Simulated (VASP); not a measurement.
# TaTeS in VASP: relaxation of the atoms with PBE+D3(BJ)

Aim: the relaxation of the atoms of TaTeS with PBE+D3(BJ).

All numbers are computed with VASP 6.6.1; they aren't measurements. Logs are shortened: lines on timing, memory, paths and dates and some standing lists are left out, and cuts for length are marked.

**1. The cell of the first run**

The cell holds a slab with vacuum, 3 atoms: a = 3.741 Å, b = 3.741 Å, c = 32.000 Å, α = 90.00°, β = 90.00°, γ = 120.00°.

**2. Relaxation of the atoms, PBE+D3(BJ) (biaxial strain +0.070)**

File INCAR:

```
PREC = Accurate
ENCUT = 520
EDIFF = 1E-6
ISMEAR = 0
SIGMA = 0.1
LREAL = F
LASPH = T
NELM = 100
ALGO = Normal
ISIF = 2
LWAVE = F
LCHARG = F
LDIPOL = T
IDIPOL = 3
DIPOL = 0.5 0.5 0.500
GGA = PE
IVDW = 12
IBRION = 2
NSW = 60
EDIFFG = -0.01
```

File KPOINTS:

```
regular mesh
0
Gamma
  15 15 1
```

File POSCAR:

```
TaTeS
1.0
    3.7412127234      0.0000000000      0.0000000000
   -1.8706063617      3.2399852595      0.0000000000
    0.0000000000      0.0000000000     32.0000000000
Ta S Te
1 1 1
Direct
    0.0000000000      0.0000000000      0.5055223734
    0.3333333333      0.6666666667      0.5497338805
    0.6666666667      0.3333333333      0.4447437461
```

Potentials or basis: VASP PAW PBE potentials, release 64 (Ta_pv, S, Te).

On the command line:

```console
> cat potpaw_PBE.64/Ta_pv/POTCAR potpaw_PBE.64/S/POTCAR potpaw_PBE.64/Te/POTCAR > POTCAR
> mpirun -np 1 vasp_std > vasp.out
```

OUTCAR:

```text
PREC = Accurate
   ENCUT = 520
   EDIFF = 1E-6
   ISMEAR = 0
   LREAL = F
   LASPH = T
   NELM = 100
   ISIF = 2
   GGA = PE
   IVDW = 12
   IBRION = 2
   NSW = 60
   EDIFFG = -0.01
 IVDW          = 12

 ion  position               nearest neighbor table
   1  0.000  0.000  0.506-   2 2.58   2 2.58   2 2.58   3 2.91   3 2.91   3 2.91
   2  0.333  0.667  0.550-   1 2.58   1 2.58   1 2.58
   3  0.667  0.333  0.445-   1 2.91   1 2.91   1 2.91

  LATTYP: Found a hexagonal cell.
 ALAT       =     3.7412127234
 C/A-ratio  =     8.5533762354

  Lattice vectors:

 A1 = (   3.7412127234,   0.0000000000,   0.0000000000)
 A2 = (  -1.8706063617,   3.2399852595,   0.0000000000)
 A3 = (   0.0000000000,   0.0000000000,  32.0000000000)

Analysis of symmetry for initial positions (statically):
=====================================================================
 Subroutine PRICEL returns:
 Original cell was already a primitive cell.

 Routine SETGRP: Setting up the symmetry group for a
 hexagonal supercell.

 Subroutine GETGRP returns: Found  6 space group operations
 (whereof  6 operations were pure point group operations)
 out of a pool of 24 trial point group operations.

The static configuration has the point symmetry C_3v.

Analysis of symmetry for dynamics (positions and initial velocities):
=====================================================================
 Subroutine PRICEL returns:
 Original cell was already a primitive cell.

 Routine SETGRP: Setting up the symmetry group for a
 hexagonal supercell.

 Subroutine GETGRP returns: Found  6 space group operations
 (whereof  6 operations were pure point group operations)
 out of a pool of 24 trial point group operations.

The dynamic configuration has the point symmetry C_3v.

 Subroutine INISYM returns: Found  6 space group operations
 (whereof  6 operations are pure point group operations),
 and found     1 'primitive' translations

----------------------------------------------------------------------------------------

                                     Primitive cell

  volume of cell :     387.8872

  direct lattice vectors                    reciprocal lattice vectors
     3.741212723  0.000000000  0.000000000     0.267293007  0.154321690  0.000000000
    -1.870606362  3.239985260  0.000000000     0.000000000  0.308643379  0.000000000
     0.000000000  0.000000000 32.000000000     0.000000000  0.000000000  0.031250000

  length of vectors
     3.741212723  3.741212723 32.000000000     0.308643379  0.308643379  0.031250000

[... 97 lines left out ...]
   ISMEAR =     0;   SIGMA  =   0.10  broadening in eV -4-tet -1-fermi 0-gaus
   EFERMI_NEDOS =   21; number of points for ismear=-14 and -15
   IALGO  =     38    algorithm
   IMIX   =      4    mixing-type and parameters
     AMIX     =   0.40;   BMIX     =  1.00
     AMIX_MAG =   1.60;   BMIX_MAG =  1.00
  volume/ion in A,a.u.               =     129.30       872.53
  Fermi-wavevector in a.u.,A,eV,Ry     =   0.638384  1.206372  5.544846  0.407535
  Thomas-Fermi vector in A             =   1.703708
   LORBIT       =      0    0 simple, 1 ext, 2 COOP (PROOUT), +10 PAW based schemes
   GGA     = PE    functional components
   LHFCALC =     F    Hartree Fock is set to
   AEXX    =    0.0000 exact exchange contribution
   IVDW    =    12    specifies the selected vdW correction
   LEPSILON=     F    determine dielectric tensor
   LRPA    =     F    only Hartree local field effects (RPA)
 conjugate gradient relaxation of ions
 non-spin polarized calculation
 Gauss-broadening in eV      SIGMA  =   0.10
  energy-cutoff  :      520.00
  volume of cell :      387.89
 maximum number of plane-waves:     10501
 NGX is ok and might be reduce to    28
   NGX = 13   NGY = 13   NGZ =119

--------------------------------------- Ionic step        1  -------------------------------------------

 number of electron      23.0000002 magnetization

 Free energy of the ion-electron system (eV)
  ---------------------------------------------------
  ext. energy  EPLUGINS =         0.00000000
  ---------------------------------------------------
  free energy    TOTEN  =       -20.70133631 eV

  energy without entropy =      -20.68435815  energy(sigma->0) =      -20.69284723

------------------------ aborting loop because EDIFF is reached ----------------------------------------

 Edisp (eV)   -0.85130

 E8    (eV) :    -0.4127
[... 155 lines left out ...]
--------------------------------------- Ionic step        5  -------------------------------------------

 number of electron      23.0000002 magnetization

 dipolmoment           0.000000      0.000000      0.039643 electrons x Angstroem

 Free energy of the ion-electron system (eV)
  ---------------------------------------------------
  ext. energy  EPLUGINS =         0.00000000
  ---------------------------------------------------
  free energy    TOTEN  =       -20.81341241 eV

  energy without entropy =      -20.79493048  energy(sigma->0) =      -20.80417145

 E-fermi :  -2.6864     XC(G=0):  -2.2591

 val. band max:       -2.6887619019   @ k =   0.1333   0.0000   0.0000
 cond. band min:      -2.6860602628   @ k =   0.3333   0.1333   0.0000
 fundamental gap:      0.0027016391
 Fermi energy:        -2.6863725630

 k-point     1 :       0.0000    0.0000    0.0000
  band No.  band energies     occupation
      1     -38.2972      2.00000
      2     -38.2972      2.00000
      3     -38.2063      2.00000
      4     -16.5880      2.00000
      5     -14.6824      2.00000
      6      -8.0648      2.00000
      7      -6.7447      2.00000
      8      -6.7447      2.00000
      9      -4.9907      2.00000
     10      -2.8570      1.98420
     11      -2.8570      1.98420
     12      -2.7554      1.67101
     13      -2.7554      1.67101
     14      -1.9461      0.00000
[... 401 lines left out ...]
      2     -38.3361      2.00000
      3     -38.1890      2.00000
      4     -15.7223      2.00000
      5     -13.5600      2.00000
      6      -8.3442      2.00000
      7      -7.3553      2.00000
      8      -6.7664      2.00000
      9      -6.1904      2.00000
     10      -5.6520      2.00000
     11      -5.3379      2.00000
     12      -2.3889      0.00003
     13      -1.6339      0.00000
     14      -1.2287      0.00000
     15       0.1150      0.00000

 [... further k-points ...]

------------------------ aborting loop because EDIFF is reached ----------------------------------------

 vacuum level on the upper side and lower side of the slab       (xc-potential included)         0.147        -0.436

 Edisp (eV)   -0.87170

 E8    (eV) :    -0.4228

  FORCE on cell =-STRESS in cart. coord.  units (eV):
  Direction    XX          YY          ZZ          XY          YZ          ZX
  --------------------------------------------------------------------------------------
  -------------------------------------------------------------------------------------
  Total      -3.84360    -3.84360     0.00017     0.00000     0.00000     0.00000
  in kB     -15.87606   -15.87606     0.00068     0.00000     0.00000     0.00000
  external pressure =      -10.58 kB  Pullay stress =        0.00 kB
[... 18 lines left out ...]
  FREE ENERGIE OF THE ION-ELECTRON SYSTEM (eV)
  ---------------------------------------------------
  free  energy   TOTEN  =       -21.6851160295 eV

  energy  without entropy=      -21.6666340984  energy(sigma->0) =      -21.67587506

 reached required accuracy - stopping structural energy minimisation

 vacuum level on the upper side and lower side of the slab         2.143         1.548
```

OSZICAR:

```text
N       E                     dE             d eps       ncg     rms          rms(c)
DAV:   1     0.125473086146E+03    0.12547E+03   -0.91684E+03  1066   0.104E+03
[... 51 lines left out ...]
DAV:   5    -0.208132874989E+02   -0.84317E-06   -0.64283E-07   661   0.525E-03
   4 F= -.21685070E+02 E0= -.21675797E+02  d E =-.132429E+00
       N       E                     dE             d eps       ncg     rms          rms(c)
DAV:   1    -0.208132944346E+02   -0.77788E-05   -0.14988E-02   810   0.112E+00    0.439E-02
DAV:   2    -0.208134112492E+02   -0.11681E-03   -0.14146E-03   838   0.321E-01    0.200E-02
DAV:   3    -0.208134126472E+02   -0.13980E-05   -0.30026E-05  1181   0.488E-02    0.122E-02
DAV:   4    -0.208134124139E+02    0.23332E-06   -0.26510E-06   857   0.116E-02
   5 F= -.21685116E+02 E0= -.21675875E+02  d E =-.464173E-04
```

CONTCAR:

```text
TaTeS
   1.00000000000000
     3.7412127233999999    0.0000000000000000    0.0000000000000000
    -1.8706063616999999    3.2399852595000000    0.0000000000000000
     0.0000000000000000    0.0000000000000000   32.0000000000000000
  Ta              S               Te
     1     1     1
Direct
     0.0000000000000000    0.0000000000000000    0.5058146174466633
     0.3333333332999970    0.6666666667000030    0.5460894976144527
     0.6666666667000030    0.3333333332999970    0.4480958849388838

  0.00000000E+00  0.00000000E+00  0.00000000E+00
  0.00000000E+00  0.00000000E+00  0.00000000E+00
  0.00000000E+00  0.00000000E+00  0.00000000E+00
```

Wall time 5.1 min (1 thread of Intel Xeon 6975P-C (Granite Rapids), shared host); peak memory 0.63 GiB.

What came out:

* Free energy: -21.6851 eV
* Energy gained by relaxing: 44.2 meV/atom
* Ionic steps: 5
* Largest force after relaxing: 0.010 eV/Å
* Band gap on the k mesh: zero (an odd number of electrons rules out a gap without spin polarisation)
* Dispersion energy per atom: -0.291 eV

Forces in eV/Å, atoms in the order of the input:
```
Ta   0.000  0.000  0.008
S    0.000  0.000  0.002
Te   0.000  0.000 -0.010
```

Step by step:
| step | energy change (eV) | largest force (eV/Å) | pressure (GPa) |
| --- | --- | --- | --- |
| 1 | 0.0000 | 1.2053 | -2.11 |
| 2 | -0.0981 | 0.6164 | -1.62 |
| 3 | -0.1324 | 0.0299 | -1.08 |
| 4 | -0.1324 | 0.0316 | -1.05 |
| 5 | -0.1325 | 0.0097 | -1.06 |

Final structure:
```
Ta S Te
1.0
     3.74121    0.00000    0.00000
    -1.87061    3.23999    0.00000
     0.00000    0.00000   32.00000
Ta S Te
1 1 1
Direct
  0.00000 0.00000 0.50581
  0.33333 0.66667 0.54609
  0.66667 0.33333 0.44810
```

Caveat: the cell differs from its parent crystal (biaxial strain +0.070); spin-orbit coupling is left out, which moves the levels of the heavy elements.
